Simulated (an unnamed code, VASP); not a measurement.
# Two plane-wave programs on Al16Ru15

```
Al Ru
1.0
     0.00000    6.00688    6.00688
     6.00688    0.00000    6.00688
     6.00688    6.00688    0.00000
Al Ru
16 15
Direct
  0.99858 0.00030 0.00225
  0.25045 0.25217 0.24663
  0.99869 0.00032 0.49841
  0.25057 0.25220 0.75028
  0.00289 0.50010 0.99830
  0.24625 0.75234 0.25050
  0.99872 0.50402 0.49837
  0.25058 0.74840 0.75026
  0.49850 0.00461 0.99821
  0.75074 0.24796 0.25040
  0.50233 0.00030 0.49848
  0.74673 0.25215 0.75037
  0.49852 0.50018 0.99822
  0.75072 0.75237 0.25047
  0.49840 0.50017 0.50272
  0.75061 0.75238 0.74607
  0.12462 0.12621 0.12434
  0.37560 0.37721 0.37338
  0.37455 0.37625 0.87443
  0.12461 0.62625 0.12432
  0.37554 0.87532 0.37339
  0.12453 0.62626 0.62437
  0.37545 0.87535 0.87530
  0.62449 0.12626 0.12444
  0.87362 0.37719 0.37347
  0.62462 0.12628 0.62431
  0.87368 0.37718 0.87526
  0.62458 0.62627 0.12437
  0.87455 0.87626 0.37441
  0.62467 0.62619 0.62431
  0.87368 0.87527 0.87529
```

Alike in both runs: task single point; functional PBEsol; k mesh 2 × 2 × 2; occupations methfessel-paxton of order 1, width 0.1 eV; no spin polarisation.

|  | VASP | unnamed code |
| --- | --- | --- |
| version | VASP 6.6.1 | unnamed code |
| potentials or method | VASP PAW PBE potentials, release 64 (Al, Ru_pv) | plane-wave PAW DFT |
| plane-wave cutoff (eV) | 520 | 420 |
| valence electrons in the cell | 258 | 288 |

|  | VASP | unnamed code | unnamed code less VASP |
| --- | --- | --- | --- |
| rms of the force components (eV/Å) | 0.037 | 0.039 | +0.0018 |

VASP's potentials were made for PBE, not for PBEsol, and the unnamed code warns of the same on its side. VASP's potentials hold 258 valence electrons a cell and the unnamed code's 288, so a difference there can come from the potentials and not from the codes.

The k mesh is coarse, so the values compare programs but aren't converged.

Cost of the runs:

|  | VASP | unnamed code |
| --- | --- | --- |
| wall time | not given | 3.8 s |
| run on | 1 core | 8 threads |
| processor | Intel Xeon Platinum 8259CL (Skylake/Cascade Lake) | Intel Xeon Platinum 8488C (Sapphire Rapids) |
| launch command | `mpirun -np 1 vasp_std > vasp.out` | `dft run input.yaml --threads 8 --pin off --max-ram 18841MiB --backend cpu --events-out ev --progress --plain --runs-dir out` |

Each time is that of a single run on a host shared with other jobs, which can slow it. A run may also have computed things that aren't shown. The unnamed code was a development build. These times show the scale of the cost.
